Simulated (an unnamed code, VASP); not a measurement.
Zn: VASP beside the unnamed code

```
Zn
1.0
     2.68682    0.00000    0.00000
    -1.34341    2.32686    0.00000
     0.00000    0.00000    4.98758
Zn
2
Cartesian
  0.0000 1.5512 1.2469
  1.3434 0.7756 3.7407
```

Change from the starting cell: volume scaled by 1.025, PAW files.

Alike in both runs: task electric field gradients; functional PBE; k mesh 18 × 18 × 8; occupations fermi-dirac, width 0.03 eV; no spin polarisation.

|  | VASP | unnamed code |
| --- | --- | --- |
| version | VASP 6.6.1 | unnamed code |
| potentials or method | VASP PAW PBE potentials, release 64 (Zn) | PAW with the unnamed code's default frozen-core files, scalar-relativistic |
| plane-wave cutoff (eV) | 400 | 420 |
| valence electrons in the cell | 24 | 24 |

The unnamed code gave:

```
pressure (GPa)                                                : -2.0
traceless stress, the component that is largest in VASP (GPa) : 1.15
size of Vzz on the site where it differs most (V/Å²)          : 33.5
```

Q: Estimate VASP's values.

A: Pressure (GPa): -2.3; traceless stress, the component that is largest in VASP (GPa): 1.02; size of Vzz on the site where it differs most (V/Å²): 33.5.
